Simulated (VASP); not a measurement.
Set up this calculation in VASP 6.6.1, as the native input.

```yaml
Task: electric field gradients
Functional: LDA
Potentials_or_basis: VASP PAW LDA potentials, release 64 (Ag)
Cutoff: 400 eV
k_mesh: 15 × 15 × 15
Occupations: fermi-dirac, width 0.05 eV
Spin: no spin polarisation
Dipole_correction: no
Further_INCAR_settings: ALGO = Normal; EDIFF = 1e-08; NBANDS = 12
```

The structure of Ag lies in POSCAR:

```
Ag
1.0
    0.0000000000      2.0431000000      1.9818070000
    2.0431000000      0.0000000000      1.9818070000
    2.0431000000      2.0431000000      0.0000000000
Ag
1
Direct
    0.0000000000      0.0000000000      0.0000000000
```

This cell differs from its parent crystal: zz strain of -3 %.

The input as run:

INCAR

```
PREC     = Accurate       # precision mode
ENCUT    = 400            # plane-wave cutoff, eV
EDIFF    = 1E-8           # SCF threshold, eV
ISMEAR   = -1             # smearing method
SIGMA    = 0.05           # smearing width, eV
LREAL    = F              # projectors in reciprocal space
LASPH    = T              # aspherical terms in the spheres
NELM     = 120            # most SCF steps
ALGO     = Normal         # electronic algorithm
ISIF     = 2              # what is computed and relaxed
LWAVE    = F              # write WAVECAR
LCHARG   = F              # write CHGCAR
LEFG     = T            
NBANDS   = 12             # bands
GGA_COMPAT= F
```

KPOINTS

```
regular mesh
0
Gamma
  15 15 15
```

Potentials or basis: VASP PAW LDA potentials, release 64 (Ag).

Command:

```bash
$ cat potpaw_LDA.64/Ag/POTCAR > POTCAR
$ mpirun -np 1 vasp_std > vasp.out
```

Results of the run:

```yaml
Pressure: -4.4 GPa
Band_gap_on_the_k_mesh: zero (an odd number of electrons rules out a gap without spin polarisation)
Largest_electric_field_gradient_by_atom: Ag +0.9 V/Å²
```

Caveat: the cell differs from its parent crystal (zz strain of -3 %); the cell stands under tension; without QUAD_EFG the Cq values of the log hold for a quadrupole moment of 1 mb, not for the nuclei.

Wall time 29 s on 1 thread of Intel Xeon 8481C (shared host), peak memory 0.15 GiB.
